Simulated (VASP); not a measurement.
# BiSbS4 (P6/mmm) in VASP: single point with PBE

Aim: the single point of BiSbS4 with PBE.

Program: VASP 6.6.1. These are calculated values, not measurements. Logs are shortened: lines on timing, memory, paths and dates and some standing lists are left out, and cuts for length are marked.

**1. The cell of the first run**

It takes space group P6/mmm (No. 191, hexagonal). Conventional cell: a = 4.598 Å, b = 4.598 Å, c = 6.665 Å, α = 90.00°, β = 90.00°, γ = 120.00°. Sb (site symmetry 6/mmm) has 12 S at 3.12 Å and 2 Bi at 3.33 Å within 4.1 Å. Bi (site symmetry 6/mmm) has 12 S at 3.15 Å and 2 Sb at 3.33 Å within 4.1 Å. S (site symmetry 3m) has 5 S at 2.65 to 3.38 Å and 3 Sb at 3.12 Å and 3 Bi at 3.15 Å within 3.5 Å.

The cell was generated, and may not be a known phase.

**2. Single point, PBE**

Input file INCAR:

```
  PREC = Accurate
  ENCUT = 500
  EDIFF = 1E-6
  ISMEAR = 0
  SIGMA = 0.15
  LREAL = False
  LASPH = True
  NELM = 120
  ALGO = Normal
  ISIF = 2
  LWAVE = False
  LCHARG = True
  GGA = PE
  LELF = True
  LVHAR = True
  NBANDS = 31
  GGA_COMPAT = False
```

Input file KPOINTS:

```
regular mesh
0
Gamma
  3 3 2
```

Input file POSCAR:

```
BiSbS4
1.0
    4.5982328601     -0.0000000025      0.0000000000
   -2.2991164279      3.9821864706      0.0000000000
    0.0000000000      0.0000000000      6.6654422689
Sb Bi S
1 1 4
Direct
    0.0000000000      0.0000000000      0.5000000000
    0.0000000000      0.0000000000      0.0000000000
    0.3333333333      0.6666666667      0.2534852001
    0.6666666667      0.3333333333      0.2534852001
    0.6666666667      0.3333333333      0.7465147999
    0.3333333333      0.6666666667      0.7465147999
```

Potentials or basis: VASP PAW PBE potentials, release 64 (Sb, Bi_d, S).

Launch:

```bash
cat potpaw_PBE.64/Sb/POTCAR potpaw_PBE.64/Bi_d/POTCAR potpaw_PBE.64/S/POTCAR > POTCAR
mpirun -np 1 vasp_std > vasp.out
```

OUTCAR:

```text
PREC = Accurate
   ENCUT = 500
   EDIFF = 1E-6
   ISMEAR = 0
   LREAL = False
   LASPH = True
   NELM = 120
   ISIF = 2
   GGA = PE

 ion  position               nearest neighbor table
   1  0.000  0.000  0.500-   3 3.12   4 3.12   5 3.12   6 3.12   3 3.12   6 3.12   4 3.12   5 3.12
                             4 3.12   5 3.12   3 3.12   6 3.12   2 3.33   2 3.33
   2  0.000  0.000  0.000-   3 3.15   4 3.15   5 3.15   6 3.15   3 3.15   6 3.15   4 3.15   5 3.15
                             4 3.15   5 3.15   3 3.15   6 3.15   1 3.33   1 3.33
   3  0.333  0.667  0.253-   4 2.65   4 2.65   4 2.65   1 3.12   1 3.12   1 3.12   2 3.15   2 3.15
                             2 3.15
   4  0.667  0.333  0.253-   3 2.65   3 2.65   3 2.65   1 3.12   1 3.12   1 3.12   2 3.15   2 3.15
                             2 3.15
   5  0.667  0.333  0.747-   6 2.65   6 2.65   6 2.65   1 3.12   1 3.12   1 3.12   2 3.15   2 3.15
                             2 3.15
   6  0.333  0.667  0.747-   5 2.65   5 2.65   5 2.65   1 3.12   1 3.12   1 3.12   2 3.15   2 3.15
                             2 3.15

  LATTYP: Found a hexagonal cell.
 ALAT       =     4.5982328601
 C/A-ratio  =     1.4495660554

  Lattice vectors:

 A1 = (   4.5982328601,  -0.0000000025,   0.0000000000)
 A2 = (  -2.2991164279,   3.9821864706,   0.0000000000)
 A3 = (   0.0000000000,   0.0000000000,   6.6654422689)

Analysis of symmetry for initial positions (statically):
=====================================================================
 Subroutine PRICEL returns:
 Original cell was already a primitive cell.

 Routine SETGRP: Setting up the symmetry group for a
 hexagonal supercell.

 Subroutine GETGRP returns: Found 24 space group operations
 (whereof 24 operations were pure point group operations)
 out of a pool of 24 trial point group operations.

The static configuration has the point symmetry D_6h.

Analysis of symmetry for dynamics (positions and initial velocities):
=====================================================================
 Subroutine PRICEL returns:
 Original cell was already a primitive cell.

 Routine SETGRP: Setting up the symmetry group for a
 hexagonal supercell.

 Subroutine GETGRP returns: Found 24 space group operations
 (whereof 24 operations were pure point group operations)
 out of a pool of 24 trial point group operations.

The dynamic configuration has the point symmetry D_6h.

 Subroutine INISYM returns: Found 24 space group operations
 (whereof 24 operations are pure point group operations),
 and found     1 'primitive' translations

----------------------------------------------------------------------------------------

                                     Primitive cell

  volume of cell :     122.0511

  direct lattice vectors                    reciprocal lattice vectors
     4.598232860 -0.000000003  0.000000000     0.217474850  0.125559163  0.000000000
    -2.299116428  3.982186471  0.000000000     0.000000000  0.251118326  0.000000000
     0.000000000  0.000000000  6.665442269     0.000000000  0.000000000  0.150027554

  length of vectors
     4.598232860  4.598232860  6.665442269     0.251118326  0.251118326  0.150027554

  position of ions in fractional coordinates (direct lattice)
     0.000000000  0.000000000  0.500000000
     0.000000000  0.000000000  0.000000000
     0.333333333  0.666666667  0.253485200
     0.666666667  0.333333333  0.253485200
     0.666666667  0.333333333  0.746514800
     0.333333333  0.666666667  0.746514800

  ion indices of the primitive-cell ions
   primitive index   ion index
                 1           1
                 2           2
                 3           3
                 4           4
                 5           5
                 6           6

----------------------------------------------------------------------------------------

 KPOINTS: regular mesh

Automatic generation of k-mesh.
 Grid dimensions read from file:
 generate k-points for:    3    3    2

 Generating k-lattice:

  Cartesian coordinates                     Fractional coordinates (reciprocal lattice)
     0.072491617  0.041853054  0.000000000     0.333333333  0.000000000  0.000000000
     0.000000000  0.083706109  0.000000000    -0.000000000  0.333333333  0.000000000
     0.000000000  0.000000000  0.075013777     0.000000000  0.000000000  0.500000000

  Length of vectors
     0.083706109  0.083706109  0.075013777

  Shift w.r.t. Gamma in fractional coordinates (k-lattice)
     0.000000000  0.000000000  0.000000000

 Subroutine IBZKPT returns following result:
 ===========================================

 Found      6 irreducible k-points:

 Following reciprocal coordinates:
            Coordinates               Weight
  0.000000  0.000000  0.000000      1.000000
  0.333333  0.000000  0.000000      6.000000
  0.333333  0.333333  0.000000      2.000000
  0.000000  0.000000  0.500000      1.000000
  0.333333  0.000000  0.500000      6.000000
  0.333333  0.333333  0.500000      2.000000
   k-points           NKPTS =      6   k-points in BZ     NKDIM =      6   number of bands    NBANDS=     31
   number of dos      NEDOS =    301   number of ions     NIONS =      6
   total plane-waves  NPLWV =  64800
   dimension x,y,z NGX =    36 NGY =   36 NGZ =   50
   dimension x,y,z NGXF=    72 NGYF=   72 NGZF=  100
   ions per type =               1   1   4
   NGX,Y,Z   is equivalent  to a cutoff of  13.02, 13.02, 12.47 a.u.
   NGXF,Y,Z  is equivalent  to a cutoff of  26.03, 26.03, 24.94 a.u.
 SYSTEM =  unknown system
   PREC   = accura    normal or accurate (medium, high low for compatibility)
   ISTART =      0    job   : 0-new  1-cont  2-samecut
   ICHARG =      2    charge: 1-file 2-atom 10-const
   ISPIN  =      1    spin polarized calculation?
   LNONCOLLINEAR =      F non collinear calculations
   LSORBIT =      F    spin-orbit coupling
   LASPH  =      T    aspherical Exc in radial PAW
   ENCUT  =  500.0 eV  36.75 Ry    6.06 a.u.   8.38  8.38 12.15*2*pi/ulx,y,z
   NELM   =    120;   NELMIN=  2; NELMDL= -5     # of ELM steps
   EDIFF  = 0.1E-05   stopping-criterion for ELM
   LREAL  =      F    real-space projection
   EDIFFG = 0.1E-04   stopping-criterion for IOM
   NSW    =      0    number of steps for IOM
   IBRION =     -1    ionic relax: 0-MD 1-quasi-New 2-CG
   NFREE  =      0    steps in history (QN), initial steepest desc. (CG)
   ISIF   =      2    stress and relaxation
   ISYM   =      2    0-nonsym 1-usesym 2-fastsym
   POTIM  = 0.5000    time-step for ionic-motion
   TEBEG  =    0.0;   TEEND  =   0.0 temperature during run
   PSTRESS=    0.0 pullay stress
   NELECT =      44.0000    total number of electrons
   NUPDOWN=      -1.0000    fix difference up-down
   EMIN   =  10.00;   EMAX   =-10.00  energy-range for DOS
   EFERMI =   0.00;   METHOD = LEGACY
   ISMEAR =     0;   SIGMA  =   0.15  broadening in eV -4-tet -1-fermi 0-gaus
   EFERMI_NEDOS =   21; number of points for ismear=-14 and -15
   IALGO  =     38    algorithm
   IMIX   =      4    mixing-type and parameters
     AMIX     =   0.40;   BMIX     =  1.00
     AMIX_MAG =   1.60;   BMIX_MAG =  1.00
  volume/ion in A,a.u.               =      20.34       137.27
  Fermi-wavevector in a.u.,A,eV,Ry     =   1.165141  2.201798 18.470643  1.357554
  Thomas-Fermi vector in A             =   2.301671
   LORBIT       =      0    0 simple, 1 ext, 2 COOP (PROOUT), +10 PAW based schemes
   GGA     = PE    functional components
   LHFCALC =     F    Hartree Fock is set to
   AEXX    =    0.0000 exact exchange contribution
   IVDW    =     0    specifies the selected vdW correction
   LEPSILON=     F    determine dielectric tensor
   LRPA    =     F    only Hartree local field effects (RPA)
 non-spin polarized calculation
 Gauss-broadening in eV      SIGMA  =   0.15
  energy-cutoff  :      500.00
  volume of cell :      122.05
 maximum number of plane-waves:      3139
 NGX is ok and might be reduce to    36

 number of electron      43.9999998 magnetization

 Free energy of the ion-electron system (eV)
  ---------------------------------------------------
  ext. energy  EPLUGINS =         0.00000000
  ---------------------------------------------------
  free energy    TOTEN  =       -21.38261247 eV

  energy without entropy =      -21.34058881  energy(sigma->0) =      -21.36160064

 E-fermi :   7.4824     XC(G=0): -10.6608

 val. band max:        7.3624996858   @ k =   0.3333   0.0000   0.0000
 cond. band min:       7.6286906208   @ k =   0.3333   0.0000   0.0000
 fundamental gap:      0.2661909350
 Fermi energy:         7.4824462900

 k-point     1 :       0.0000    0.0000    0.0000
  band No.  band energies     occupation
      1     -15.5738      2.00000
      2     -15.5552      2.00000
      3     -15.5552      2.00000
      4     -15.5549      2.00000
      5     -15.5549      2.00000
      6      -7.8718      2.00000
[... 23 lines left out ...]
     30      12.4917      0.00000
     31      12.4917      0.00000

 k-point     2 :       0.3333    0.0000    0.0000
  band No.  band energies     occupation
      1     -15.5711      2.00000
      2     -15.5613      2.00000
      3     -15.5563      2.00000
      4     -15.5562      2.00000
      5     -15.5484      2.00000
      6      -7.0099      2.00000
[... 23 lines left out ...]
     30      13.4443      0.00000
     31      15.0854      0.00000

 k-point     3 :       0.3333    0.3333    0.0000
  band No.  band energies     occupation
      1     -15.5691      2.00000
      2     -15.5605      2.00000
      3     -15.5605      2.00000
      4     -15.5514      2.00000
      5     -15.5514      2.00000
      6      -5.6836      2.00000
[... 23 lines left out ...]
     30      14.2023      0.00000
     31      14.6402      0.00000

 k-point     4 :       0.0000    0.0000    0.5000
  band No.  band energies     occupation
      1     -15.5738      2.00000
      2     -15.5553      2.00000
      3     -15.5553      2.00000
      4     -15.5548      2.00000
      5     -15.5548      2.00000
      6      -7.3977      2.00000
[... 23 lines left out ...]
     30      14.0286      0.00000
     31      14.0286      0.00000

 k-point     5 :       0.3333    0.0000    0.5000
  band No.  band energies     occupation
      1     -15.5711      2.00000
      2     -15.5614      2.00000
      3     -15.5564      2.00000
      4     -15.5561      2.00000
      5     -15.5484      2.00000
      6      -6.5648      2.00000
[... 23 lines left out ...]
     30      14.7572      0.00000
     31      14.8896      0.00000

 k-point     6 :       0.3333    0.3333    0.5000
  band No.  band energies     occupation
      1     -15.5691      2.00000
      2     -15.5607      2.00000
      3     -15.5607      2.00000
      4     -15.5514      2.00000
      5     -15.5514      2.00000
      6      -5.3399      2.00000
[... 23 lines left out ...]
     30      16.1126      0.00000
     31      16.4014      0.00000

------------------------ aborting loop because EDIFF is reached ----------------------------------------

  FORCE on cell =-STRESS in cart. coord.  units (eV):
  Direction    XX          YY          ZZ          XY          YZ          ZX
  --------------------------------------------------------------------------------------
  -------------------------------------------------------------------------------------
  Total       -0.1580376     -0.1580376      0.4542177      0.0000000     -0.0000000     -0.0000000
  in kB       -2.0745768     -2.0745768      5.9625644      0.0000000     -0.0000000     -0.0000000
  external PRESSURE =       0.6044702 kB  Pullay stress =       0.0000000 kB

 VOLUME and BASIS-vectors are now :
 -----------------------------------------------------------------------------
  energy-cutoff  :      500.00
  volume of cell :      122.05
      direct lattice vectors                 reciprocal lattice vectors
     4.598232860 -0.000000003  0.000000000     0.217474850  0.125559163  0.000000000
    -2.299116428  3.982186471  0.000000000     0.000000000  0.251118326  0.000000000
     0.000000000  0.000000000  6.665442269     0.000000000  0.000000000  0.150027554

 POSITION                                       TOTAL-FORCE (eV/Angst)
 -----------------------------------------------------------------------------------
      0.00000      0.00000      3.33272         0.000000     -0.000000     -0.000000
      0.00000      0.00000      0.00000         0.000000     -0.000000     -0.000000
      0.00000      2.65479      1.68959        -0.000000     -0.000000      0.018052
      2.29912      1.32740      1.68959         0.000000      0.000000      0.018052
      2.29912      1.32740      4.97585         0.000000      0.000000     -0.018052
      0.00000      2.65479      4.97585        -0.000000      0.000000     -0.018052
 -----------------------------------------------------------------------------------
    total drift:                                0.000000     -0.000000      0.000000

  FREE ENERGIE OF THE ION-ELECTRON SYSTEM (eV)
  ---------------------------------------------------
  free  energy   TOTEN  =       -21.3826124718 eV

  energy  without entropy=      -21.3405888136  energy(sigma->0) =      -21.36160064
```

Run time: 37 s. Hardware: 1 thread of Intel Xeon 8481C, shared host; peak memory 0.24 GiB.

Results:

```yaml
Free_energy: -21.3826 eV
Pressure: 0.1 GPa
Largest_force: 0.018 eV/Å
Band_gap_on_the_k_mesh: zero (bands 22 and 23 overlap by 1.14 eV)
```

Forces on the atoms (eV/Å):
```
Sb   0.000  0.000  0.000
Bi   0.000  0.000  0.000
S    0.000  0.000  0.018
S    0.000  0.000  0.018
S    0.000  0.000 -0.018
S    0.000  0.000 -0.018
```

Stress tensor (GPa, compression positive):
```
-0.21  0.00  0.00
 0.00 -0.21  0.00
 0.00  0.00  0.60
```

Caveat: the k points lie up to 0.53 Å⁻¹ apart, too coarse for converged energies and pressures of a metal; spin-orbit coupling is left out, which moves the levels of the heavy elements.

The gap in the log of VASP goes by the Fermi energy; the results here count the filled bands.